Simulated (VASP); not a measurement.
Mn2V2O7, 11 atoms in the cell. Symmetry: C2/m, No. 12, monoclinic system. The conventional cell has a = 6.639 Å, b = 8.616 Å, c = 4.907 Å, α = 90.00°, β = 103.60°, γ = 90.00°. Mn (site symmetry 2) has 6 O at 2.09 to 2.29 Å within 2.8 Å. V (site symmetry m) has 4 O at 1.66 to 1.76 Å within 2.2 Å. Within 2.3 Å of O (site symmetry 2/m) lie 2 V at 1.76 Å. O (site symmetry m) has 1 V at 1.69 Å and 2 Mn at 2.13 Å within 2.3 Å. O (site symmetry 1) has 1 V at 1.66 Å and 2 Mn at 2.09 to 2.29 Å within 2.3 Å. 

```yaml
Program: VASP 6.6.1
Task: single point
Functional: r2SCAN
Potentials_or_basis: VASP PAW PBE potentials, release 64 (Mn_pv, V_sv, O)
Cutoff: 660 eV
k_mesh: 5 × 5 × 6
Occupations: methfessel-paxton, width 0.202 eV
Spin: no spin polarisation
Dipole_correction: no
Further_INCAR_settings: ALGO = Normal; EDIFF = 1e-06; NBANDS = 58
```

Potentials or basis: VASP PAW PBE potentials, release 64 (Mn_pv, V_sv, O).

Run with:

```sh
$ cat potpaw_PBE.64/Mn_pv/POTCAR potpaw_PBE.64/V_sv/POTCAR potpaw_PBE.64/O/POTCAR > POTCAR
$ cp INCAR.step1 INCAR
$ mpirun -np 1 vasp_std > vasp.out
$ cp INCAR.step2 INCAR
$ mpirun -np 1 vasp_std > vasp.out
```

Hardware: 1 thread of Intel(R) Xeon(R) 6975P-C (Granite Rapids) (shared host).

How long does it take, and how much memory?

Run time: 21 min on 1 thread of Intel(R) Xeon(R) 6975P-C (Granite Rapids), with other jobs on the host, peak memory 0.63 GiB. Counts: k points 48.
